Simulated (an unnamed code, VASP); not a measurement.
## SiW4 in VASP and in the unnamed code

```xyz
5
Lattice="6.1327 0.0000 0.0000 0.0000 6.1327 0.0000 0.0000 0.0000 2.6153" Properties=species:S:1:pos:R:3 pbc="T T T"
Si    0.0000    0.0000    0.0000
W     1.2516    3.0664    1.3077
W     4.8812    3.0664    1.3077
W     3.0664    1.2516    1.3077
W     3.0664    4.8812    1.3077
```

Alike in both runs: task relaxation of cell and atoms; functional PBE; k mesh 6 × 6 × 14; occupations gaussian, width 0.1 eV; no spin polarisation.

|  | VASP | unnamed code |
| --- | --- | --- |
| version | VASP 6.6.1 | unnamed code |
| potentials or method | VASP PAW PBE potentials, release 64 (Si, W_sv) | scalar-relativistic, plane waves, PAW |
| plane-wave cutoff (eV) | 600 | 420 |
| valence electrons in the cell | 60 | 60 |

```csv
,VASP,unnamed code,unnamed code less VASP
"gap on the k mesh at the Fermi level, each at its own relaxed structure (eV)",none,none,-
relaxed volume (Å³/atom),19.86,19.79,-0.072
relaxed length of the cell vector where the two differ most in proportion (Å),6.124,6.116,-0.0087
```

A gap of «none» marks a metal or a gap that the smearing closes.

Spin-orbit coupling is off throughout.

Cost of the runs:

- unnamed code: 93 s of wall time on 1 thread of an Arm Neoverse V1, started by `dft run input.yaml --threads 1 --pin off --max-ram 2560MiB --backend cpu --events-out ev --progress --plain --runs-dir out`.

Each run was timed once on a host shared with other jobs, which can slow it. The unnamed code's time covers its whole relaxation, of 5 steps. The unnamed code was a development build.
